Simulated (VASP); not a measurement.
# CdO (Fm-3m) in VASP: settings compared

Aim: see how the results for CdO move with the level of theory and the settings. Levels: PBE, r2SCAN. Tasks: single point.

Program: VASP 6.6.1. These are calculated values, not measurements. Logs are shortened: lines on timing, memory, paths and dates and some standing lists are left out, and cuts for length are marked.

## (1) The cell of the first run

The structure is cubic, space group Fm-3m (No. 225). The conventional cell has a = 4.706 Å, b = 4.706 Å, c = 4.706 Å, α = 90.00°, β = 90.00°, γ = 90.00°. Cd (site symmetry m-3m) has 6 O at 2.35 Å within 3.1 Å. O (site symmetry m-3m) has 6 Cd at 2.35 Å within 3.1 Å.

## (2) Single point, PBE

INCAR

```
  PREC = Accurate
  ENCUT = 700
  EDIFF = 1E-6
  ISMEAR = -1
  SIGMA = 0.02
  LREAL = False
  LASPH = True
  NELM = 120
  ALGO = Normal
  ISIF = 2
  LWAVE = False
  LCHARG = False
  GGA = PE
  NBANDS = 20
  GGA_COMPAT = False
```

KPOINTS

```
regular mesh
0
Gamma
  10 10 10
```

POSCAR

```
CdO
1.0
    0.0000000000      2.3530013813      2.3530013813
    2.3530013813      0.0000000000      2.3530013813
    2.3530013813      2.3530013813      0.0000000000
Cd O
1 1
Direct
    0.0000000000      0.0000000000      0.0000000000
    0.5000000000      0.5000000000      0.5000000000
```

Potentials or basis: VASP PAW PBE potentials, release 64 (Cd_sv_GW, O).

Command:

```
$ cat potpaw_PBE.64/Cd_sv_GW/POTCAR potpaw_PBE.64/O/POTCAR > POTCAR
$ mpirun -np 1 vasp_std > vasp.out
```

OUTCAR:

```text
PREC = Accurate
   ENCUT = 700
   EDIFF = 1E-6
   ISMEAR = -1
   LREAL = False
   LASPH = True
   NELM = 120
   ISIF = 2
   GGA = PE

 ion  position               nearest neighbor table
   1  0.000  0.000  0.000-
   2  0.500  0.500  0.500-

  LATTYP: Found a face centered cubic cell.
 ALAT       =     4.7060027626

  Lattice vectors:

 A1 = (   0.0000000000,   2.3530013813,   2.3530013813)
 A2 = (   2.3530013813,   0.0000000000,   2.3530013813)
 A3 = (   2.3530013813,   2.3530013813,   0.0000000000)

Analysis of symmetry for initial positions (statically):
=====================================================================
 Subroutine PRICEL returns:
 Original cell was already a primitive cell.

 Routine SETGRP: Setting up the symmetry group for a
 face centered cubic supercell.

 Subroutine GETGRP returns: Found 48 space group operations
 (whereof 48 operations were pure point group operations)
 out of a pool of 48 trial point group operations.

The static configuration has the point symmetry O_h .

Analysis of symmetry for dynamics (positions and initial velocities):
=====================================================================
 Subroutine PRICEL returns:
 Original cell was already a primitive cell.

 Routine SETGRP: Setting up the symmetry group for a
 face centered cubic supercell.

 Subroutine GETGRP returns: Found 48 space group operations
 (whereof 48 operations were pure point group operations)
 out of a pool of 48 trial point group operations.

The dynamic configuration has the point symmetry O_h .

 Subroutine INISYM returns: Found 48 space group operations
 (whereof 48 operations are pure point group operations),
 and found     1 'primitive' translations

----------------------------------------------------------------------------------------

                                     Primitive cell

  volume of cell :      26.0553

  direct lattice vectors                    reciprocal lattice vectors
     0.000000000  2.353001381  2.353001381    -0.212494563  0.212494563  0.212494563
     2.353001381  0.000000000  2.353001381     0.212494563 -0.212494563  0.212494563
     2.353001381  2.353001381  0.000000000     0.212494563  0.212494563 -0.212494563

  length of vectors
     3.327646466  3.327646466  3.327646466     0.368051379  0.368051379  0.368051379

  position of ions in fractional coordinates (direct lattice)
     0.000000000  0.000000000  0.000000000
     0.500000000  0.500000000  0.500000000

  ion indices of the primitive-cell ions
   primitive index   ion index
                 1           1
                 2           2

----------------------------------------------------------------------------------------

 KPOINTS: regular mesh

Automatic generation of k-mesh.
 Grid dimensions read from file:
 generate k-points for:   10   10   10

 Generating k-lattice:

  Cartesian coordinates                     Fractional coordinates (reciprocal lattice)
    -0.021249456  0.021249456  0.021249456     0.100000000  0.000000000  0.000000000
     0.021249456 -0.021249456  0.021249456     0.000000000  0.100000000  0.000000000
     0.021249456  0.021249456 -0.021249456     0.000000000  0.000000000  0.100000000

  Length of vectors
     0.036805138  0.036805138  0.036805138

  Shift w.r.t. Gamma in fractional coordinates (k-lattice)
     0.000000000  0.000000000  0.000000000

 Subroutine IBZKPT returns following result:
 ===========================================

 Found     47 irreducible k-points:

 Following reciprocal coordinates:
            Coordinates               Weight
  0.000000  0.000000  0.000000      1.000000
  0.100000  0.000000  0.000000      8.000000
  0.200000  0.000000  0.000000      8.000000
  0.300000  0.000000  0.000000      8.000000
  0.400000  0.000000  0.000000      8.000000
  0.500000  0.000000  0.000000      4.000000
[... 16 lines left out ...]
  0.300000  0.300000  0.000000      6.000000
  0.400000  0.300000  0.000000     24.000000
 [... further k-points ...]
   k-points           NKPTS =     47   k-points in BZ     NKDIM =     47   number of bands    NBANDS=     20
   number of dos      NEDOS =    301   number of ions     NIONS =      2
   total plane-waves  NPLWV =  27000
   dimension x,y,z NGX =    30 NGY =   30 NGZ =   30
   dimension x,y,z NGXF=    60 NGYF=   60 NGZF=   60
   ions per type =               1   1
   NGX,Y,Z   is equivalent  to a cutoff of  14.99, 14.99, 14.99 a.u.
   NGXF,Y,Z  is equivalent  to a cutoff of  29.98, 29.98, 29.98 a.u.
 SYSTEM =  unknown system
   PREC   = accura    normal or accurate (medium, high low for compatibility)
   ISTART =      0    job   : 0-new  1-cont  2-samecut
   ICHARG =      2    charge: 1-file 2-atom 10-const
   ISPIN  =      1    spin polarized calculation?
   LNONCOLLINEAR =      F non collinear calculations
   LSORBIT =      F    spin-orbit coupling
   LASPH  =      T    aspherical Exc in radial PAW
   ENCUT  =  700.0 eV  51.45 Ry    7.17 a.u.   7.18  7.18  7.18*2*pi/ulx,y,z
   NELM   =    120;   NELMIN=  2; NELMDL= -5     # of ELM steps
   EDIFF  = 0.1E-05   stopping-criterion for ELM
   LREAL  =      F    real-space projection
   EDIFFG = 0.1E-04   stopping-criterion for IOM
   NSW    =      0    number of steps for IOM
   IBRION =     -1    ionic relax: 0-MD 1-quasi-New 2-CG
   NFREE  =      0    steps in history (QN), initial steepest desc. (CG)
   ISIF   =      2    stress and relaxation
   ISYM   =      2    0-nonsym 1-usesym 2-fastsym
   POTIM  = 0.5000    time-step for ionic-motion
   TEBEG  =    0.0;   TEEND  =   0.0 temperature during run
   PSTRESS=    0.0 pullay stress
   NELECT =      26.0000    total number of electrons
   NUPDOWN=      -1.0000    fix difference up-down
   EMIN   =  10.00;   EMAX   =-10.00  energy-range for DOS
   EFERMI =   0.00;   METHOD = LEGACY
   ISMEAR =    -1;   SIGMA  =   0.02  broadening in eV -4-tet -1-fermi 0-gaus
   EFERMI_NEDOS =   21; number of points for ismear=-14 and -15
   IALGO  =     38    algorithm
   IMIX   =      4    mixing-type and parameters
     AMIX     =   0.40;   BMIX     =  1.00
     AMIX_MAG =   1.60;   BMIX_MAG =  1.00
  volume/ion in A,a.u.               =      13.03        87.92
  Fermi-wavevector in a.u.,A,eV,Ry     =   1.635939  3.091476 36.413222  2.676296
  Thomas-Fermi vector in A             =   2.727328
   LORBIT       =      0    0 simple, 1 ext, 2 COOP (PROOUT), +10 PAW based schemes
   GGA     = PE    functional components
   LHFCALC =     F    Hartree Fock is set to
   AEXX    =    0.0000 exact exchange contribution
   IVDW    =     0    specifies the selected vdW correction
   LEPSILON=     F    determine dielectric tensor
   LRPA    =     F    only Hartree local field effects (RPA)
 non-spin polarized calculation
  energy-cutoff  :      700.00
  volume of cell :       26.06
 maximum number of plane-waves:      1109
 NGX is ok and might be reduce to    30

 number of electron      25.9999994 magnetization

 Free energy of the ion-electron system (eV)
  ---------------------------------------------------
  ext. energy  EPLUGINS =         0.00000000
  ---------------------------------------------------
  free energy    TOTEN  =        -7.81675635 eV

  energy without entropy =       -7.81658954  energy(sigma->0) =       -7.81667295

 E-fermi :   4.9804     XC(G=0): -11.8865

 val. band max:        4.9323961560   @ k =   0.5000   0.0000   0.0000
 cond. band min:       5.5352277408   @ k =   0.1000   0.0000   0.0000
 fundamental gap:      0.6028315847
 Fermi energy:         4.9804162963

 k-point     1 :       0.0000    0.0000    0.0000
  band No.  band energies     occupation
      1     -95.5081      2.00000
      2     -56.5876      2.00000
      3     -56.5876      2.00000
      4     -56.5876      2.00000
      5     -12.3927      2.00000
      6      -1.7639      2.00000
[... 12 lines left out ...]
     19      23.0847      0.00000
     20      23.0847      0.00000

 k-point     2 :       0.1000    0.0000    0.0000
  band No.  band energies     occupation
      1     -95.5081      2.00000
      2     -56.5891      2.00000
      3     -56.5878      2.00000
      4     -56.5878      2.00000
      5     -12.3246      2.00000
      6      -1.8037      2.00000
[... 12 lines left out ...]
     19      23.3601      0.00000
     20      23.3601      0.00000

 k-point     3 :       0.2000    0.0000    0.0000
  band No.  band energies     occupation
      1     -95.5078      2.00000
      2     -56.5932      2.00000
      3     -56.5885      2.00000
      4     -56.5885      2.00000
      5     -12.1404      2.00000
      6      -1.9545      2.00000
[... 12 lines left out ...]
     19      23.9545      0.00000
     20      23.9545      0.00000

 k-point     4 :       0.3000    0.0000    0.0000
  band No.  band energies     occupation
      1     -95.5075      2.00000
      2     -56.5982      2.00000
      3     -56.5892      2.00000
      4     -56.5892      2.00000
      5     -11.8995      2.00000
      6      -2.2450      2.00000
[... 12 lines left out ...]
     19      24.8505      0.00000
     20      24.8505      0.00000

 k-point     5 :       0.4000    0.0000    0.0000
  band No.  band energies     occupation
      1     -95.5073      2.00000
      2     -56.6023      2.00000
      3     -56.5899      2.00000
      4     -56.5899      2.00000
      5     -11.6918      2.00000
      6      -2.5597      2.00000
[... 12 lines left out ...]
     19      25.9962      0.00000
     20      26.0028      0.00000
[... 353 lines left out ...]
      6      -2.3788      2.00000
[... 12 lines left out ...]
     19      24.5063      0.00000
     20      25.2062      0.00000

 k-point    22 :      -0.2000    0.2000    0.0000
  band No.  band energies     occupation
      1     -95.5074      2.00000
      2     -56.5975      2.00000
      3     -56.5923      2.00000
      4     -56.5892      2.00000
      5     -11.8601      2.00000
      6      -2.2271      2.00000
[... 12 lines left out ...]
     19      24.1462      0.00000
     20      25.6265      0.00000

 k-point    23 :       0.3000    0.3000    0.0000
  band No.  band energies     occupation
      1     -95.5073      2.00000
      2     -56.5976      2.00000
      3     -56.5918      2.00000
      4     -56.5918      2.00000
      5     -11.8926      2.00000
      6      -2.0632      2.00000
[... 12 lines left out ...]
     19      28.6818      0.00000
     20      28.7243      0.00000

 k-point    24 :       0.4000    0.3000    0.0000
  band No.  band energies     occupation
      1     -95.5071      2.00000
      2     -56.5999      2.00000
      3     -56.5930      2.00000
      4     -56.5926      2.00000
      5     -11.8001      2.00000
      6      -2.1167      2.00000
[... 12 lines left out ...]
     19      28.3087      0.00000
     20      28.4229      0.00000

 [... further k-points ...]
[... 5 lines left out ...]
  --------------------------------------------------------------------------------------
  -------------------------------------------------------------------------------------
  Total        0.8455742      0.8455742      0.8455742      0.0000000      0.0000000     -0.0000000
  in kB       51.9954980     51.9954980     51.9954980      0.0000000      0.0000000     -0.0000000
  external PRESSURE =      51.9954980 kB  Pullay stress =       0.0000000 kB

 VOLUME and BASIS-vectors are now :
 -----------------------------------------------------------------------------
  energy-cutoff  :      700.00
  volume of cell :       26.06
      direct lattice vectors                 reciprocal lattice vectors
     0.000000000  2.353001381  2.353001381    -0.212494563  0.212494563  0.212494563
     2.353001381  0.000000000  2.353001381     0.212494563 -0.212494563  0.212494563
     2.353001381  2.353001381  0.000000000     0.212494563  0.212494563 -0.212494563

 POSITION                                       TOTAL-FORCE (eV/Angst)
 -----------------------------------------------------------------------------------
      0.00000      0.00000      0.00000         0.000000      0.000000      0.000000
      2.35300      2.35300      2.35300         0.000000     -0.000000      0.000000
 -----------------------------------------------------------------------------------
    total drift:                                0.000000      0.000000      0.000000

  FREE ENERGIE OF THE ION-ELECTRON SYSTEM (eV)
  ---------------------------------------------------
  free  energy   TOTEN  =        -7.8167563545 eV

  energy  without entropy=       -7.8165895433  energy(sigma->0) =       -7.81667295
```

Wall time 45 s (1 thread of Intel Xeon Platinum 8259CL at 2.50GHz (Skylake/Cascade Lake), shared host); peak memory 0.21 GiB.

Results:

| Property | Result |
| --- | --- |
| Free energy | -7.8168 eV |
| Pressure | 5.2 GPa |
| Band gap on the k mesh | zero (bands 13 and 14 overlap by 0.42 eV) |

Caveat: the cell stands under pressure; semilocal functionals underestimate gaps, and a narrow one can read as zero.

(Continued in part 2 of 2.)

The gap in the log of VASP goes by the Fermi energy; the results here count the filled bands.